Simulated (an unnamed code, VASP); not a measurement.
# CdGaC4N4 in VASP and in the unnamed code

```xyz
10
Lattice="3.6511 -4.0859 0.0000 3.6511 4.0859 0.0000 0.0000 0.0000 7.3023" Properties=species:S:1:pos:R:3 pbc="T T T"
Cd    3.6511    0.0000    3.6511
Ga    0.0000    0.0000    0.0000
C     5.9616    0.0000    5.9616
C     1.3407    0.0000    1.3407
C     5.9616    0.0000    1.3407
C     1.3407    0.0000    5.9616
N     5.1343    0.0000    5.1343
N     2.1680    0.0000    2.1680
N     5.1343    0.0000    2.1680
N     2.1680    0.0000    5.1343
```

Alike in both runs: task single point; functional PBE; k mesh 4 × 4 × 4; occupations gaussian, width 0.1 eV; no spin polarisation.

```csv
,VASP,unnamed code
version,VASP 6.6.1,unnamed code
potentials or method,"VASP PAW PBE potentials, release 64 (Cd, Ga_d, C, N)","scalar-relativistic, plane waves, PAW"
plane-wave cutoff (eV),520,420
valence electrons in the cell,61,69
```

VASP gave:

* gap on the k mesh at the Fermi level (eV): none
* pressure (GPa): 8.6
* traceless stress, the component that is largest in VASP (GPa): -8.64
* rms of the force components (eV/Å): 0.787

Problem. What did the unnamed code give for the same quantities?

Solution. gap on the k mesh at the Fermi level (eV): none; pressure (GPa): 8.1; traceless stress, the component that is largest in VASP (GPa): -8.07; rms of the force components (eV/Å): 0.965.

Atom by atom the forces differ by 0.178 eV/Å (rms over components). A gap of «none» marks a metal or a gap that the smearing closes. VASP's potentials hold 61 valence electrons a cell and the unnamed code's 69, so a difference there can come from the potentials and not from the codes.

Noted on VASP's run: the standard files for N, O and F lose accuracy on very short bonds.

Cost of the runs:

|  | VASP | unnamed code |
| --- | --- | --- |
| wall time | not given | 12 s |
| run on | 1 core | 1 thread |
| processor | Intel Xeon Platinum 8488C (Sapphire Rapids) | AMD EPYC 7R13 (Zen 3) |
| launch command | `mpirun -np 1 vasp_std > vasp.out` | `dft run input.yaml --threads 1 --pin off --max-ram 2560MiB --backend cpu --events-out ev --progress --plain --runs-dir out` |

Each time is that of a single run on a host shared with other jobs, which can slow it. A time includes anything else that the run computed. The unnamed code was a development build.
